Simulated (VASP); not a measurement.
# BP in VASP: a series of runs, part 2 of 2

VASP 6.6.1. The steps go on from the part before.

### 3 Single point, HF

This run uses another cell than the first one, of 12.38 Å³/atom.

POSCAR reads:

```
BP
1.0
    0.0000000000      2.3135014941      2.3135014941
    2.3135014941      0.0000000000      2.3135014941
    2.3135014941      2.3135014941      0.0000000000
P B
1 1
Direct
    0.7500000000      0.7500000000      0.7500000000
    0.0000000000      0.0000000000      0.0000000000
```

INCAR.step1 reads:

```
SYSTEM = BP
  PREC = Accurate
  ENCUT = 520
  EDIFF = 1E-5
  ISMEAR = -1
  SIGMA = 0.05
  LREAL = .FALSE.
  LASPH = .TRUE.
  NELM = 100
  ALGO = Normal
  ISIF = 2
  LWAVE = .TRUE.
  LCHARG = .FALSE.
  GGA = PE
  NBANDS = 11
```

INCAR.step2 reads:

```
SYSTEM = BP
  PREC = Accurate
  ENCUT = 520
  EDIFF = 1E-6
  ISMEAR = -1
  SIGMA = 0.05
  LREAL = .FALSE.
  LASPH = .TRUE.
  NELM = 100
  ALGO = Normal
  ISIF = 2
  LWAVE = .FALSE.
  LCHARG = .FALSE.
  GGA = PE
  LHFCALC = .TRUE.
  AEXX = 1.0
  ALDAC = 0.0
  AGGAC = 0.0
  PRECFOCK = Normal
  ISTART = 1
  NBANDS = 11
```

KPOINTS reads:

```
Automatic mesh
0
G
  5 5 5
  0 0 0
```

Potentials or basis: VASP PAW PBE potentials, release 64 (P, B).

Started as:

```bash
cat potpaw_PBE.64/P/POTCAR potpaw_PBE.64/B/POTCAR > POTCAR
cp INCAR.step1 INCAR
mpirun -np 1 vasp_std > vasp.out
cp INCAR.step2 INCAR
mpirun -np 1 vasp_std > vasp.out
```

OUTCAR:

```text
SYSTEM = BP
   PREC = Accurate
   ENCUT = 520
   EDIFF = 1E-6
   ISMEAR = -1
   LREAL = .FALSE.
   LASPH = .TRUE.
   NELM = 100
   ISIF = 2
   GGA = PE
   LHFCALC = .TRUE.
   AEXX = 1.0
   PRECFOCK = Normal
   ISTART = 1

 ion  position               nearest neighbor table
   1  0.750  0.750  0.750-   2 2.00   2 2.00   2 2.00   2 2.00
   2  0.000  0.000  0.000-   1 2.00   1 2.00   1 2.00   1 2.00

  LATTYP: Found a face centered cubic cell.
 ALAT       =     4.6270029882

[... 318 lines left out ...]

------------------------ aborting loop because EDIFF is reached ----------------------------------------

  FORCE on cell =-STRESS in cart. coord.  units (eV):
  Direction    XX          YY          ZZ          XY          YZ          ZX
  --------------------------------------------------------------------------------------
  -------------------------------------------------------------------------------------
  Total       -0.9571167     -0.9571167     -0.9571167      0.0000000      0.0000000     -0.0000000
  in kB      -61.9207364    -61.9207364    -61.9207364      0.0000000      0.0000000     -0.0000000
  external PRESSURE =     -61.9207364 kB  Pullay stress =       0.0000000 kB

 VOLUME and BASIS-vectors are now :
 -----------------------------------------------------------------------------
  energy-cutoff  :      520.00
  volume of cell :       24.77
      direct lattice vectors                 reciprocal lattice vectors
     0.000000000  2.313501494  2.313501494    -0.216122618  0.216122618  0.216122618
     2.313501494  0.000000000  2.313501494     0.216122618 -0.216122618  0.216122618
     2.313501494  2.313501494  0.000000000     0.216122618  0.216122618 -0.216122618

 POSITION                                       TOTAL-FORCE (eV/Angst)
 -----------------------------------------------------------------------------------
      3.47025      3.47025      3.47025         0.000000      0.000000      0.000000
      0.00000      0.00000      0.00000        -0.000000     -0.000000     -0.000000
 -----------------------------------------------------------------------------------
    total drift:                               -0.000000     -0.000000     -0.000000

  FREE ENERGIE OF THE ION-ELECTRON SYSTEM (eV)
  ---------------------------------------------------
  free  energy   TOTEN  =       -21.4665401487 eV

  energy  without entropy=      -21.4665401486  energy(sigma->0) =      -21.46654015
```

OSZICAR.step1:

```text
N       E                     dE             d eps       ncg     rms          rms(c)
DAV:   1     0.881020222114E+01    0.88102E+01   -0.38493E+03   220   0.650E+02
DAV:   2    -0.128797068445E+02   -0.21690E+02   -0.21099E+02   302   0.109E+02
DAV:   3    -0.134493046852E+02   -0.56960E+00   -0.56828E+00   290   0.152E+01
DAV:   4    -0.134515893539E+02   -0.22847E-02   -0.22845E-02   249   0.116E+00
DAV:   5    -0.134516036808E+02   -0.14327E-04   -0.14327E-04   279   0.883E-02    0.663E+00
DAV:   6    -0.129330238638E+02    0.51858E+00   -0.12665E+00   244   0.467E+00    0.359E+00
DAV:   7    -0.128566109861E+02    0.76413E-01   -0.18141E-01   266   0.213E+00    0.127E+00
DAV:   8    -0.128492723383E+02    0.73386E-02   -0.25357E-02   258   0.895E-01    0.179E-01
DAV:   9    -0.128496328068E+02   -0.36047E-03   -0.74924E-04   250   0.178E-01    0.108E-01
DAV:  10    -0.128498585501E+02   -0.22574E-03   -0.27436E-04   249   0.104E-01    0.271E-02
DAV:  11    -0.128498709334E+02   -0.12383E-04   -0.13342E-05   264   0.239E-02    0.304E-02
DAV:  12    -0.128498720304E+02   -0.10970E-05   -0.46472E-06   128   0.106E-02
   1 F= -.12849872E+02 E0= -.12849872E+02  d E =-.195190E-06
```

Run time: 88 s. Hardware: 1 thread of Intel Xeon 6975P-C (Granite Rapids), shared host; peak memory 0.13 GiB.

What came out:

- Free energy: -21.4665 eV
- Pressure: -6.2 GPa
- Band gap on the k mesh: 8.10 eV (least direct gap 10.82 eV)

Caveat: the k points lie up to 0.47 Å⁻¹ apart; the PAW data sets were made with another functional, which shifts forces and pressure a little; an odd mesh through Γ misses points on the zone boundary, where band edges can lie.

### 4 Single point, HF

This run uses another cell than the first one, of 11.68 Å³/atom.

POSCAR reads:

```
BP
1.0
    0.0000000000      2.2690000000      2.2690000000
    2.2690000000      0.0000000000      2.2690000000
    2.2690000000      2.2690000000      0.0000000000
P B
1 1
Direct
    0.7500000000      0.7500000000      0.7500000000
    0.0000000000      0.0000000000      0.0000000000
```

INCAR.step1 reads:

```
SYSTEM = BP
PREC = Accurate
ENCUT = 520
EDIFF = 1E-5
ISMEAR = -1
SIGMA = 0.05
LREAL = .FALSE.
LASPH = .TRUE.
NELM = 80
ALGO = Normal
ISIF = 2
LWAVE = .TRUE.
LCHARG = .FALSE.
GGA = PE
NBANDS = 11
```

INCAR.step2 reads:

```
SYSTEM = BP
PREC = Accurate
ENCUT = 520
EDIFF = 1E-6
ISMEAR = -1
SIGMA = 0.05
LREAL = .FALSE.
LASPH = .TRUE.
NELM = 80
ALGO = Normal
ISIF = 2
LWAVE = .FALSE.
LCHARG = .FALSE.
GGA = PE
LHFCALC = .TRUE.
AEXX = 1.0
ALDAC = 0.0
AGGAC = 0.0
PRECFOCK = Normal
ISTART = 1
NBANDS = 11
```

KPOINTS reads:

```
Automatic mesh
0
G
  6 6 6
  0 0 0
```

Started as:

```bash
cat potpaw_PBE.64/P/POTCAR potpaw_PBE.64/B/POTCAR > POTCAR
cp INCAR.step1 INCAR
mpirun -np 1 vasp_std > vasp.out
cp INCAR.step2 INCAR
mpirun -np 1 vasp_std > vasp.out
```

Wall time 3.2 min (1 thread of Intel Xeon 6975P-C (Granite Rapids), shared host); peak memory 0.14 GiB.

It converged, with:

- Free energy: -21.4603 eV
- Pressure: 3.8 GPa
- Band gap on the k mesh: 8.09 eV (least direct gap 10.85 eV)

Levels at points of the mesh, in eV from the valence-band top:
```csv
k point,band 1,band 2,band 3,band 4,band 5,band 6,band 7,band 8
"(0.00, 0.00, 0.00)",-21.65,0.00,0.00,0.00,10.85,10.85,10.85,16.34
"(0.50, 0.00, 0.00)",-17.08,-12.52,-2.36,-2.36,11.30,12.44,12.44,18.84
"(0.50, 0.50, 0.00)",-14.77,-12.31,-5.54,-5.54,8.09,8.48,22.53,22.53
```

Caveat: the cell stands under pressure; the PAW data sets were made with another functional, which shifts forces and pressure a little.

### 5 Single point, PBE (atoms moved at random)

INCAR reads:

```
SYSTEM = BP
  PREC = Accurate
  ENCUT = 520
  EDIFF = 1E-7
  ISMEAR = 0
  SIGMA = 0.02
  LREAL = .FALSE.
  LASPH = .TRUE.
  ALGO = Normal
  NELM = 100
  ISIF = 2
  LWAVE = .FALSE.
  LCHARG = .FALSE.
```

KPOINTS reads:

```
k-points
0
Gamma
  8 8 8
```

POSCAR reads:

```
BP
1.0
    0.0000000000      2.2690000000      2.2690000000
    2.2690000000      0.0000000000      2.2690000000
    2.2690000000      2.2690000000      0.0000000000
P B
1 1
Direct
    0.7497330000      0.7512330000      0.7511170000
   -0.0013250000      0.0037340000     -0.0059610000
```

Potentials or basis: VASP PAW PBE potentials, release 64 (P, B).

Started as:

```bash
cat potpaw_PBE.64/P/POTCAR potpaw_PBE.64/B/POTCAR > POTCAR
mpirun -np 1 vasp_std > vasp.out
```

OUTCAR:

```text
SYSTEM = BP
   PREC = Accurate
   ENCUT = 520
   EDIFF = 1E-7
   ISMEAR = 0
   LREAL = .FALSE.
   LASPH = .TRUE.
   NELM = 100
   ISIF = 2

 Found    260 irreducible k-points:

 Following reciprocal coordinates:
            Coordinates               Weight
  0.000000  0.000000  0.000000      1.000000
  0.125000  0.000000  0.000000      2.000000
  0.000000  0.125000  0.000000      2.000000
  0.000000  0.000000  0.125000      2.000000
  0.125000  0.125000  0.125000      2.000000
  0.250000  0.000000  0.000000      2.000000
   k-points           NKPTS =    260   k-points in BZ     NKDIM =    260   number of bands    NBANDS=      8
   number of dos      NEDOS =    301   number of ions     NIONS =      2
   total plane-waves  NPLWV =  13824
   dimension x,y,z NGX =    24 NGY =   24 NGZ =   24
   dimension x,y,z NGXF=    48 NGYF=   48 NGZF=   48
   ions per type =               1   1
   NGX,Y,Z   is equivalent  to a cutoff of  12.43, 12.43, 12.43 a.u.
   NGXF,Y,Z  is equivalent  to a cutoff of  24.87, 24.87, 24.87 a.u.
 SYSTEM =  BP
   PREC   = accura    normal or accurate (medium, high low for compatibility)
   ISTART =      0    job   : 0-new  1-cont  2-samecut
   ICHARG =      2    charge: 1-file 2-atom 10-const
   ISPIN  =      1    spin polarized calculation?
   LNONCOLLINEAR =      F non collinear calculations
   LSORBIT =      F    spin-orbit coupling
   LASPH  =      T    aspherical Exc in radial PAW
   ENCUT  =  520.0 eV  38.22 Ry    6.18 a.u.   5.97  5.97  5.97*2*pi/ulx,y,z
   NELM   =    100;   NELMIN=  2; NELMDL= -5     # of ELM steps
   EDIFF  = 0.1E-06   stopping-criterion for ELM
   LREAL  =      F    real-space projection
   EDIFFG = 0.1E-05   stopping-criterion for IOM
   NSW    =      0    number of steps for IOM
   IBRION =     -1    ionic relax: 0-MD 1-quasi-New 2-CG
   NFREE  =      0    steps in history (QN), initial steepest desc. (CG)
   ISIF   =      2    stress and relaxation
   ISYM   =      2    0-nonsym 1-usesym 2-fastsym
   POTIM  = 0.5000    time-step for ionic-motion
   TEBEG  =    0.0;   TEEND  =   0.0 temperature during run

   SCALEE = 1.0000    scale energy and forces
   PSTRESS=    0.0 pullay stress
   NELECT =       8.0000    total number of electrons
   NUPDOWN=      -1.0000    fix difference up-down
   EMIN   =  10.00;   EMAX   =-10.00  energy-range for DOS
   EFERMI =   0.00;   METHOD = LEGACY
   ISMEAR =     0;   SIGMA  =   0.02  broadening in eV -4-tet -1-fermi 0-gaus
   EFERMI_NEDOS =   21; number of points for ismear=-14 and -15
   IALGO  =     38    algorithm
   IMIX   =      4    mixing-type and parameters
     AMIX     =   0.40;   BMIX     =  1.00
     AMIX_MAG =   1.60;   BMIX_MAG =  1.00
  volume/ion in A,a.u.               =      11.68        78.83
  Fermi-wavevector in a.u.,A,eV,Ry     =   1.145320  2.164342 17.847562  1.311759
  Thomas-Fermi vector in A             =   2.282009
   LORBIT       =      0    0 simple, 1 ext, 2 COOP (PROOUT), +10 PAW based schemes
   GGA     = PE    functional components
   LHFCALC =     F    Hartree Fock is set to
   AEXX    =    0.0000 exact exchange contribution
   IVDW    =     0    specifies the selected vdW correction
   LEPSILON=     F    determine dielectric tensor
   LRPA    =     F    only Hartree local field effects (RPA)

   CSHIFT  =0.1000    complex shift for real part using Kramers Kronig

   OMEGAMAX=  -1.0    maximum frequency
 non-spin polarized calculation
 Gauss-broadening in eV      SIGMA  =   0.02
  energy-cutoff  :      520.00
  volume of cell :       23.36
 maximum number of plane-waves:       638
   NGX = 11   NGY = 11   NGZ = 11

 number of electron       8.0000000 magnetization

 Free energy of the ion-electron system (eV)
  ---------------------------------------------------
  ext. energy  EPLUGINS =         0.00000000
  ---------------------------------------------------
  free energy    TOTEN  =       -12.92427553 eV

  energy without entropy =      -12.92427553  energy(sigma->0) =      -12.92427553

 E-fermi :   7.6968     XC(G=0): -10.9069

 val. band max:        7.6097254761   @ k =   0.0000   0.0000   0.0000
 cond. band min:       8.6999051964   @ k =   0.3750   0.0000   0.3750
 fundamental gap:      1.0901797203
 Fermi energy:         7.6968477738

 k-point     1 :       0.0000    0.0000    0.0000
  band No.  band energies     occupation
      1      -8.0275      2.00000
      2       7.2799      2.00000
      3       7.4135      2.00000
      4       7.6097      2.00000
      5      10.7166      0.00000
      6      10.8457      0.00000
      7      10.9372      0.00000
      8      14.8063      0.00000

 k-point     2 :       0.1250    0.0000    0.0000
  band No.  band energies     occupation
      1      -7.7466      2.00000
      2       5.5891      2.00000
      3       6.8782      2.00000
      4       7.1190      2.00000
      5      11.2816      0.00000
      6      11.4149      0.00000
      7      11.5235      0.00000
      8      15.5939      0.00000

 k-point     3 :       0.0000    0.1250    0.0000
  band No.  band energies     occupation
      1      -7.7463      2.00000
      2       5.5410      2.00000
      3       6.9162      2.00000
      4       7.1414      2.00000
      5      11.3017      0.00000
      6      11.3937      0.00000
      7      11.5241      0.00000
      8      15.5926      0.00000

 k-point     4 :       0.0000    0.0000    0.1250
  band No.  band energies     occupation
      1      -7.7469      2.00000
      2       5.6716      2.00000
      3       6.8845      2.00000
      4       7.0062      2.00000
      5      11.3152      0.00000
      6      11.4094      0.00000
      7      11.4983      0.00000
      8      15.5960      0.00000

 k-point     5 :       0.1250    0.1250    0.1250
  band No.  band energies     occupation
      1      -7.7461      2.00000
      2       5.4998      2.00000
      3       6.9685      2.00000
      4       7.1402      2.00000
      5      11.3194      0.00000
      6      11.4166      0.00000
      7      11.4841      0.00000
      8      15.5914      0.00000

 k-point     6 :       0.2500    0.0000    0.0000
  band No.  band energies     occupation
      1      -6.9225      2.00000
      2       2.5953      2.00000
      3       6.2033      2.00000
      4       6.4195      2.00000
      5      11.4254      0.00000
      6      12.0816      0.00000
      7      12.3100      0.00000
      8      17.0399      0.00000

 [... further k-points ...]
[... 5 lines left out ...]
  --------------------------------------------------------------------------------------
  -------------------------------------------------------------------------------------
  Total        0.1398639      0.1359511      0.1414951     -0.0182440      0.0737983      0.1332643
  in kB        9.5914187      9.3230912      9.7032783     -1.2511160      5.0608495      9.1388335
  external PRESSURE =       9.5392627 kB  Pullay stress =       0.0000000 kB

 VOLUME and BASIS-vectors are now :
 -----------------------------------------------------------------------------
  energy-cutoff  :      520.00
  volume of cell :       23.36
      direct lattice vectors                 reciprocal lattice vectors
     0.000000000  2.269000000  2.269000000    -0.220361393  0.220361393  0.220361393
     2.269000000  0.000000000  2.269000000     0.220361393 -0.220361393  0.220361393
     2.269000000  2.269000000  0.000000000     0.220361393  0.220361393 -0.220361393

 POSITION                                       TOTAL-FORCE (eV/Angst)
 -----------------------------------------------------------------------------------
      3.40883      3.40543      3.40569        -0.194522     -0.349695      0.051626
      2.26395      4.52147      2.27447         0.194522      0.349695     -0.051626
 -----------------------------------------------------------------------------------
    total drift:                               -0.000012     -0.000005     -0.000004

  FREE ENERGIE OF THE ION-ELECTRON SYSTEM (eV)
  ---------------------------------------------------
  free  energy   TOTEN  =       -12.9242755333 eV

  energy  without entropy=      -12.9242755333  energy(sigma->0) =      -12.92427553
```

OSZICAR:

```text
N       E                     dE             d eps       ncg     rms          rms(c)
DAV:   1     0.106600899760E+02    0.10660E+02   -0.41195E+03  4160   0.903E+02
DAV:   2    -0.133547943124E+02   -0.24015E+02   -0.23008E+02  6376   0.111E+02
DAV:   3    -0.136321405044E+02   -0.27735E+00   -0.27735E+00  4952   0.157E+01
DAV:   4    -0.136328405306E+02   -0.70003E-03   -0.70003E-03  6816   0.787E-01
DAV:   5    -0.136328407839E+02   -0.25337E-06   -0.25337E-06  5048   0.126E-02    0.721E+00
DAV:   6    -0.130229120451E+02    0.60993E+00   -0.16419E+00  4680   0.702E+00    0.393E+00
DAV:   7    -0.129318660571E+02    0.91046E-01   -0.25796E-01  6392   0.310E+00    0.131E+00
DAV:   8    -0.129237581227E+02    0.81079E-02   -0.28224E-02  4488   0.116E+00    0.215E-01
DAV:   9    -0.129240669689E+02   -0.30885E-03   -0.48128E-04  6336   0.203E-01    0.121E-01
DAV:  10    -0.129242646812E+02   -0.19771E-03   -0.29106E-04  4704   0.135E-01    0.269E-02
DAV:  11    -0.129242747832E+02   -0.10102E-04   -0.12574E-05  6280   0.311E-02    0.315E-02
DAV:  12    -0.129242755944E+02   -0.81116E-06   -0.31879E-06  4432   0.118E-02    0.665E-03
DAV:  13    -0.129242755333E+02    0.61101E-07   -0.76354E-08  3768   0.235E-03
   1 F= -.12924276E+02 E0= -.12924276E+02  d E =-.126511E-12
```

stdout:

```text
POSCAR found type information on POSCAR P B
 POSCAR found :  2 types and       2 ions
 scaLAPACK will be used
 LDA part: xc-table for (Slater+PW92), standard interpolation
 POSCAR, INCAR and KPOINTS ok, starting setup
 FFT: planning ... GRIDC
 FFT: planning ... GRID_SOFT
 FFT: planning ... GRID
 WAVECAR not read
 entering main loop
```

It took 36 s on 1 thread of Intel Xeon Platinum 8259CL at 2.50GHz (Skylake/Cascade Lake), shared host; peak memory 0.17 GiB.

Results:

```
Free energy            : -12.9243 eV
Pressure               : 1.0 GPa
Largest force          : 0.403 eV/Å
Band gap on the k mesh : 1.09 eV (least direct gap 3.11 eV)
```

Forces on the atoms (eV/Å):
```
P   -0.195 -0.350  0.052
B    0.195  0.350 -0.052
```

Levels at points of the mesh, in eV from the valence-band top:
| k point | band 1 | band 2 | band 3 | band 4 | band 5 | band 6 | band 7 | band 8 |
| --- | --- | --- | --- | --- | --- | --- | --- | --- |
| (0.00, 0.00, 0.00) | -15.64 | -0.33 | -0.20 | 0.00 | 3.11 | 3.24 | 3.33 | 7.20 |
| (0.50, 0.00, 0.00) | -12.32 | -9.20 | -2.04 | -1.83 | 3.60 | 4.39 | 4.67 | 9.94 |
| (0.00, 0.50, 0.00) | -12.30 | -9.23 | -2.02 | -1.82 | 3.61 | 4.42 | 4.69 | 9.96 |
| (0.00, 0.00, 0.50) | -12.34 | -9.14 | -2.01 | -1.90 | 3.59 | 4.42 | 4.56 | 9.92 |
| (0.50, 0.50, 0.50) | -12.29 | -9.27 | -1.99 | -1.84 | 3.61 | 4.47 | 4.67 | 9.98 |
| (0.50, 0.50, 0.00) | -10.78 | -8.76 | -4.30 | -4.28 | 1.15 | 1.48 | 11.95 | 11.95 |
| (0.00, 0.50, 0.50) | -10.78 | -8.76 | -4.32 | -4.26 | 1.15 | 1.48 | 11.94 | 11.96 |
| (0.50, 0.00, 0.50) | -10.78 | -8.76 | -4.34 | -4.24 | 1.15 | 1.49 | 11.93 | 11.96 |

Caveat: the cell differs from its parent crystal (atoms moved at random).

### 6 Summary

```csv
level,cell,k mesh,smearing,dipole correction,grid for exact exchange (PRECFOCK),share of exact exchange,gap on the mesh (eV),pressure (GPa)
HF,"a = 3.251 Å, angles 60.0°, 2 atoms, atomic positions A",5 × 5 × 5,fermi-dirac 0.05 eV,no,Normal,1,8.09,-3.1
HF,"a = 3.272 Å, angles 60.0°, 2 atoms, atomic positions A",5 × 5 × 5,fermi-dirac 0.05 eV,no,Normal,1,8.10,-6.2
HF,"a = 3.209 Å, angles 60.0°, 2 atoms, atomic positions A",6 × 6 × 6,fermi-dirac 0.05 eV,no,Normal,1,8.09,3.8
PBE,"a = 3.209 Å, angles 60.0°, 2 atoms, atomic positions B",8 × 8 × 8,gaussian 0.02 eV,-,-,-,1.09,1.0
```

Alike in all rows: task single point; potentials or basis VASP PAW PBE potentials, release 64 (P, B); no spin polarisation; cutoff (eV) 520.

Caveats: some runs use coarse meshes; the PAW data sets were made with another functional, which shifts forces and pressure a little (at least some runs); an odd mesh through Γ misses points on the zone boundary, where band edges can lie (at least some runs); the cell stands under pressure (at least some runs).

Total energies depend on the potentials used, so only differences within one code and one set of settings carry meaning.
